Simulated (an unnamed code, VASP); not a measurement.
## One calculation of Li5Cl4, two programs

```
CELL_PARAMETERS angstrom
5.89340 0.00000 0.00000
0.00000 12.14591 0.00000
0.00000 0.00000 3.48219
ATOMIC_POSITIONS crystal
Li 0.81480 0.66659 0.00000
Li 0.31480 0.83341 0.00000
Li 0.81555 0.91082 0.50000
Li 0.31555 0.58918 0.50000
Li 0.18520 0.33341 0.00000
Li 0.68520 0.16659 0.00000
Li 0.18445 0.08918 0.50000
Li 0.68445 0.41082 0.50000
Li 0.00000 0.00000 0.00000
Li 0.50000 0.50000 0.00000
Cl 0.68520 0.83341 0.00000
Cl 0.18520 0.66659 0.00000
Cl 0.68445 0.58918 0.50000
Cl 0.18445 0.91082 0.50000
Cl 0.31480 0.16659 0.00000
Cl 0.81480 0.33341 0.00000
Cl 0.31555 0.41082 0.50000
Cl 0.81555 0.08918 0.50000
```

Alike in both runs: task single point; functional PBE; k mesh 4 × 2 × 6; occupations gaussian, width 0.1 eV; no spin polarisation.

```csv
,VASP,unnamed code
version,VASP 6.6.1,unnamed code
potentials or method,"VASP PAW PBE potentials, release 64 (Li_sv, Cl)","scalar-relativistic, plane waves, PAW"
plane-wave cutoff (eV),520,420
valence electrons in the cell,86,86
```

The unnamed code gave:

* gap on the k mesh at the Fermi level (eV): none
* rms of the force components (eV/Å): 0.292

Estimate VASP's values.

gap on the k mesh at the Fermi level (eV): none; rms of the force components (eV/Å): 0.293.

Atom by atom the forces differ by 0.006 eV/Å (rms over components). A gap of «none» marks a metal or a gap that the smearing closes.

Noted on VASP's run: the cutoff is under 1.25 times that of the potentials, so the pressure is a little rough.

Run times:

|  | VASP | unnamed code |
| --- | --- | --- |
| wall time | not given | 46 s |
| run on | 1 core | 1 thread |
| processor | virtual AMD Turin | Arm Neoverse N1 |
| launch command | `mpirun -np 1 vasp_std > vasp.out` | `dft run input.yaml --threads 1 --pin off --max-ram 2560MiB --backend cpu --events-out ev --progress --plain --runs-dir out` |

Each run was timed once on a host shared with other jobs, which can slow it. A time includes anything else that the run computed. The unnamed code was a development build.
